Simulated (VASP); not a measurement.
# RuC2 (I4_1/amd) in VASP: notebook

Runs on RuC2. Level: PBE. Tasks: single point, relaxation of cell and atoms.

All numbers are computed with VASP 6.6.1; they aren't measurements. Logs are shortened: lines on timing, memory, paths and dates and some standing lists are left out, and cuts for length are marked.

### 1 The cell of the first run

Symmetry: I4_1/amd, No. 141, tetragonal system. The conventional cell has a = 3.578 Å, b = 3.578 Å, c = 8.052 Å, α = 90.00°, β = 90.00°, γ = 90.00°. Ru (site symmetry -4m2) has 12 C at 2.19 to 2.64 Å and 4 Ru at 2.69 Å within 2.9 Å. Within 2.0 Å of C (site symmetry 2mm) lie 3 C at 1.51 to 1.86 Å.

### 2 Single point, PBE

INCAR

```
SYSTEM = RuC2
  ALGO = Normal
  EDIFF = 1E-6
  ENCUT = 520
  GGA = PE
  ISIF = 2
  ISMEAR = 0
  LASPH = .TRUE.
  LCHARG = .FALSE.
  LREAL = .FALSE.
  LWAVE = .FALSE.
  NBANDS = 31
  NELM = 80
  PREC = Accurate
  SIGMA = 0.1
```

KPOINTS

```
k-points
0
G
  8 8 8
  0 0 0
```

POSCAR

```
RuC2
1.0
   -1.7889677995      1.7889677995      4.0261085942
    1.7889677995     -1.7889677995      4.0261085942
    1.7889677995      1.7889677995     -4.0261085942
Ru C
2 4
Direct
    0.0000000000      0.0000000000      0.0000000000
    0.7500000000      0.2500000000      0.5000000000
    0.4063654285      0.4063654285      0.0000000000
    0.1563654285      0.6563654285      0.5000000000
    0.3436345715      0.8436345715      0.5000000000
    0.5936345715      0.5936345715      0.0000000000
```

Potentials or basis: VASP PAW PBE potentials, release 64 (Ru_pv, C).

The run is started by

```bash
$ cat potpaw_PBE.64/Ru_pv/POTCAR potpaw_PBE.64/C/POTCAR > POTCAR
$ mpirun -np 1 vasp_std > vasp.out
```

OUTCAR:

```text
SYSTEM = RuC2
   EDIFF = 1E-6
   ENCUT = 520
   GGA = PE
   ISIF = 2
   ISMEAR = 0
   LASPH = .TRUE.
   LREAL = .FALSE.
   NELM = 80
   PREC = Accurate

 ion  position               nearest neighbor table
   1  0.000  0.000  0.000-   4 2.19   5 2.19   4 2.19   5 2.19   3 2.64   6 2.64   6 2.64   6 2.64
                             3 2.64   3 2.64   6 2.64   3 2.64   2 2.69   2 2.69   2 2.69   2 2.69
   2  0.750  0.250  0.500-   3 2.19   6 2.19   3 2.19   6 2.19   4 2.64   5 2.64   5 2.64   5 2.64
                             4 2.64   5 2.64   4 2.64   4 2.64   1 2.69   1 2.69   1 2.69   1 2.69
   3  0.406  0.406  0.000-   6 1.51   5 1.86   5 1.86   2 2.19   2 2.19   1 2.64   1 2.64   1 2.64
                             1 2.64
   4  0.156  0.656  0.500-   5 1.51   6 1.86   6 1.86   1 2.19   1 2.19   2 2.64   2 2.64   2 2.64
                             2 2.64
   5  0.344  0.844  0.500-   4 1.51   3 1.86   3 1.86   1 2.19   1 2.19   2 2.64   2 2.64   2 2.64
                             2 2.64
   6  0.594  0.594  0.000-   3 1.51   4 1.86   4 1.86   2 2.19   2 2.19   1 2.64   1 2.64   1 2.64
                             1 2.64

  LATTYP: Found a body centered tetragonal cell.
 ALAT       =     3.5779355990
 C/A-ratio  =     2.2505204372

  Lattice vectors:

 A1 = (  -1.7889677995,   1.7889677995,   4.0261085942)
 A2 = (   1.7889677995,  -1.7889677995,   4.0261085942)
 A3 = (   1.7889677995,   1.7889677995,  -4.0261085942)

Analysis of symmetry for initial positions (statically):
=====================================================================
 Subroutine PRICEL returns:
 Original cell was already a primitive cell.

 Routine SETGRP: Setting up the symmetry group for a
 body centered tetragonal supercell.

 Subroutine GETGRP returns: Found 16 space group operations
 (whereof  8 operations were pure point group operations)
 out of a pool of 16 trial point group operations.

The static configuration has the point symmetry D_2d.
 The point group associated with its full space group is D_4h.

Analysis of symmetry for dynamics (positions and initial velocities):
=====================================================================
 Subroutine PRICEL returns:
 Original cell was already a primitive cell.

 Routine SETGRP: Setting up the symmetry group for a
 body centered tetragonal supercell.

 Subroutine GETGRP returns: Found 16 space group operations
 (whereof  8 operations were pure point group operations)
 out of a pool of 16 trial point group operations.

The dynamic configuration has the point symmetry D_2d.
 The point group associated with its full space group is D_4h.

 Subroutine INISYM returns: Found 16 space group operations
 (whereof  8 operations are pure point group operations),
 and found     1 'primitive' translations

----------------------------------------------------------------------------------------

                                     Primitive cell

  volume of cell :      51.5407

  direct lattice vectors                    reciprocal lattice vectors
    -1.788967799  1.788967799  4.026108594     0.000000000  0.279490777  0.124189397
     1.788967799 -1.788967799  4.026108594     0.279490777  0.000000000  0.124189397
     1.788967799  1.788967799 -4.026108594     0.279490777  0.279490777  0.000000000

  length of vectors
     4.755035435  4.755035435  4.755035435     0.305839992  0.305839992  0.395259647

  position of ions in fractional coordinates (direct lattice)
     0.000000000  0.000000000  0.000000000
     0.750000000  0.250000000  0.500000000
     0.406365429  0.406365429  0.000000000
     0.156365429  0.656365429  0.500000000
     0.343634571  0.843634571  0.500000000
     0.593634571  0.593634571  0.000000000

  ion indices of the primitive-cell ions
   primitive index   ion index
                 1           1
                 2           2
                 3           3
                 4           4
                 5           5
                 6           6

----------------------------------------------------------------------------------------

 KPOINTS: k-points

Automatic generation of k-mesh.
 Grid dimensions read from file:
 generate k-points for:    8    8    8

 Generating k-lattice:

  Cartesian coordinates                     Fractional coordinates (reciprocal lattice)
     0.000000000  0.034936347  0.015523675     0.125000000  0.000000000  0.000000000
     0.034936347  0.000000000  0.015523675     0.000000000  0.125000000  0.000000000
     0.034936347  0.034936347  0.000000000     0.000000000  0.000000000  0.125000000

  Length of vectors
     0.038229999  0.038229999  0.049407456

  Shift w.r.t. Gamma in fractional coordinates (k-lattice)
     0.000000000  0.000000000  0.000000000

 Subroutine IBZKPT returns following result:
 ===========================================

 Found     59 irreducible k-points:

 Following reciprocal coordinates:
            Coordinates               Weight
  0.000000  0.000000  0.000000      1.000000
  0.125000  0.000000  0.000000      8.000000
  0.250000  0.000000  0.000000      8.000000
  0.375000  0.000000  0.000000      8.000000
  0.500000  0.000000  0.000000      4.000000
  0.125000  0.125000  0.000000      8.000000
[... 16 lines left out ...]
  0.250000  0.125000  0.125000     16.000000
  0.375000  0.125000  0.125000      8.000000
 [... further k-points ...]
   k-points           NKPTS =     59   k-points in BZ     NKDIM =     59   number of bands    NBANDS=     31
   number of dos      NEDOS =    301   number of ions     NIONS =      6
   total plane-waves  NPLWV =  46656
   dimension x,y,z NGX =    36 NGY =   36 NGZ =   36
   dimension x,y,z NGXF=    72 NGYF=   72 NGZF=   72
   ions per type =               2   4
   NGX,Y,Z   is equivalent  to a cutoff of  12.59, 12.59, 12.59 a.u.
   NGXF,Y,Z  is equivalent  to a cutoff of  25.17, 25.17, 25.17 a.u.
 SYSTEM =  RuC2
   PREC   = accura    normal or accurate (medium, high low for compatibility)
   ISTART =      0    job   : 0-new  1-cont  2-samecut
   ICHARG =      2    charge: 1-file 2-atom 10-const
   ISPIN  =      1    spin polarized calculation?
   LNONCOLLINEAR =      F non collinear calculations
   LSORBIT =      F    spin-orbit coupling
   LASPH  =      T    aspherical Exc in radial PAW
   ENCUT  =  520.0 eV  38.22 Ry    6.18 a.u.   8.84  8.84  8.84*2*pi/ulx,y,z
   NELM   =     80;   NELMIN=  2; NELMDL= -5     # of ELM steps
   EDIFF  = 0.1E-05   stopping-criterion for ELM
   LREAL  =      F    real-space projection
   EDIFFG = 0.1E-04   stopping-criterion for IOM
   NSW    =      0    number of steps for IOM
   IBRION =     -1    ionic relax: 0-MD 1-quasi-New 2-CG
   NFREE  =      0    steps in history (QN), initial steepest desc. (CG)
   ISIF   =      2    stress and relaxation
   ISYM   =      2    0-nonsym 1-usesym 2-fastsym
   POTIM  = 0.5000    time-step for ionic-motion
   TEBEG  =    0.0;   TEEND  =   0.0 temperature during run
   PSTRESS=    0.0 pullay stress
   NELECT =      44.0000    total number of electrons
   NUPDOWN=      -1.0000    fix difference up-down
   EMIN   =  10.00;   EMAX   =-10.00  energy-range for DOS
   EFERMI =   0.00;   METHOD = LEGACY
   ISMEAR =     0;   SIGMA  =   0.10  broadening in eV -4-tet -1-fermi 0-gaus
   EFERMI_NEDOS =   21; number of points for ismear=-14 and -15
   IALGO  =     38    algorithm
   IMIX   =      4    mixing-type and parameters
     AMIX     =   0.40;   BMIX     =  1.00
     AMIX_MAG =   1.60;   BMIX_MAG =  1.00
  volume/ion in A,a.u.               =       8.59        57.97
  Fermi-wavevector in a.u.,A,eV,Ry     =   1.553015  2.934772 32.815272  2.411854
  Thomas-Fermi vector in A             =   2.657307
   LORBIT       =      0    0 simple, 1 ext, 2 COOP (PROOUT), +10 PAW based schemes
   GGA     = PE    functional components
   LHFCALC =     F    Hartree Fock is set to
   AEXX    =    0.0000 exact exchange contribution
   IVDW    =     0    specifies the selected vdW correction
   LEPSILON=     F    determine dielectric tensor
   LRPA    =     F    only Hartree local field effects (RPA)
 non-spin polarized calculation
 Gauss-broadening in eV      SIGMA  =   0.10
  energy-cutoff  :      520.00
  volume of cell :       51.54
 maximum number of plane-waves:      1418
   NGX = 17   NGY = 17   NGZ = 17

 number of electron      44.0000001 magnetization

 Free energy of the ion-electron system (eV)
  ---------------------------------------------------
  ext. energy  EPLUGINS =         0.00000000
  ---------------------------------------------------
  free energy    TOTEN  =       -45.82648439 eV

  energy without entropy =      -45.81289196  energy(sigma->0) =      -45.81968817

 E-fermi :  11.5247     XC(G=0): -13.6854

 val. band max:       11.5236356084   @ k =   0.3750   0.1250   0.0000
 cond. band min:      11.5368363025   @ k =   0.2500   0.1250   0.1250
 fundamental gap:      0.0132006942
 Fermi energy:        11.5247161816

 k-point     1 :       0.0000    0.0000    0.0000
  band No.  band energies     occupation
      1     -31.6229      2.00000
      2     -31.3367      2.00000
      3     -31.3367      2.00000
      4     -31.1921      2.00000
      5     -31.1921      2.00000
      6     -31.0562      2.00000
[... 23 lines left out ...]
     30      19.5353      0.00000
     31      20.6441      0.00000

 k-point     2 :       0.1250    0.0000    0.0000
  band No.  band energies     occupation
      1     -31.6145      2.00000
      2     -31.3497      2.00000
      3     -31.3418      2.00000
      4     -31.1942      2.00000
      5     -31.1859      2.00000
      6     -31.0595      2.00000
[... 23 lines left out ...]
     30      19.7839      0.00000
     31      20.3617      0.00000

 k-point     3 :       0.2500    0.0000    0.0000
  band No.  band energies     occupation
      1     -31.5933      2.00000
      2     -31.3822      2.00000
      3     -31.3526      2.00000
      4     -31.1958      2.00000
      5     -31.1726      2.00000
      6     -31.0704      2.00000
[... 703 lines left out ...]
     30      18.3417      0.00000
     31      20.2673      0.00000

 k-point    24 :       0.3750    0.1250    0.1250
  band No.  band energies     occupation
      1     -31.5514      2.00000
      2     -31.4803      2.00000
      3     -31.3409      2.00000
      4     -31.2338      2.00000
      5     -31.1266      2.00000
      6     -31.0907      2.00000
[... 23 lines left out ...]
     30      18.3300      0.00000
     31      20.4980      0.00000

 [... further k-points ...]

------------------------ aborting loop because EDIFF is reached ----------------------------------------

  FORCE on cell =-STRESS in cart. coord.  units (eV):
  Direction    XX          YY          ZZ          XY          YZ          ZX
  --------------------------------------------------------------------------------------
  -------------------------------------------------------------------------------------
  Total        0.1020051      0.1020051      0.1386546      0.0000000      0.0000000      0.0000000
  in kB        3.1708967      3.1708967      4.3101707      0.0000000      0.0000000      0.0000000
  external PRESSURE =       3.5506547 kB  Pullay stress =       0.0000000 kB

 VOLUME and BASIS-vectors are now :
 -----------------------------------------------------------------------------
  energy-cutoff  :      520.00
  volume of cell :       51.54
      direct lattice vectors                 reciprocal lattice vectors
    -1.788967799  1.788967799  4.026108594     0.000000000  0.279490777  0.124189397
     1.788967799 -1.788967799  4.026108594     0.279490777  0.000000000  0.124189397
     1.788967799  1.788967799 -4.026108594     0.279490777  0.279490777  0.000000000

 POSITION                                       TOTAL-FORCE (eV/Angst)
 -----------------------------------------------------------------------------------
      0.00000      0.00000      0.00000         0.000000      0.000000      0.000000
      0.00000      1.78897      2.01305         0.000000      0.000000      0.000000
      0.00000      0.00000      3.27214        -0.000000      0.000000     -0.029091
      1.78897      0.00000      1.25909         0.000000     -0.000000     -0.029091
      1.78897      0.00000      2.76702         0.000000     -0.000000      0.029091
      0.00000      0.00000      4.78007        -0.000000      0.000000      0.029091
 -----------------------------------------------------------------------------------
    total drift:                               -0.000000      0.000000      0.000000

  FREE ENERGIE OF THE ION-ELECTRON SYSTEM (eV)
  ---------------------------------------------------
  free  energy   TOTEN  =       -45.8264843854 eV

  energy  without entropy=      -45.8128919570  energy(sigma->0) =      -45.81968817
```

Wall time 2.1 min (1 thread of AMD EPYC 7R13 (Zen 3), shared host); peak memory 0.21 GiB.

What came out:

```
Free energy            : -45.8265 eV
Pressure               : 0.4 GPa
Largest force          : 0.029 eV/Å
Band gap on the k mesh : zero (bands 22 and 23 overlap by 0.75 eV)
```

Forces on the atoms (eV/Å):
```
Ru   0.000  0.000  0.000
Ru   0.000  0.000  0.000
C    0.000  0.000 -0.029
C    0.000  0.000 -0.029
C    0.000  0.000  0.029
C    0.000  0.000  0.029
```

Levels at points of the mesh, in eV from the Fermi level:
```tsv
k point	band 18	band 19	band 20	band 21	band 22	band 23	band 24	band 25	band 26	band 27
(0.00, 0.00, 0.00)	-2.81	-2.04	-2.04	-1.15	-0.84	-0.53	2.43	2.43	2.53	2.53
(0.50, 0.00, 0.00)	-2.14	-2.05	-2.00	-1.22	-0.36	0.37	1.71	1.94	2.15	4.05
(0.50, 0.50, 0.00)	-1.98	-1.11	-1.11	-0.83	-0.83	1.49	1.49	2.52	2.52	4.28
(0.50, 0.50, 0.50)	-2.06	-1.89	-1.89	-1.79	-1.79	1.83	1.83	2.63	2.63	2.90
```

[end of part 1 of 2]

The gap in the log of VASP goes by the Fermi energy; the results here count the filled bands.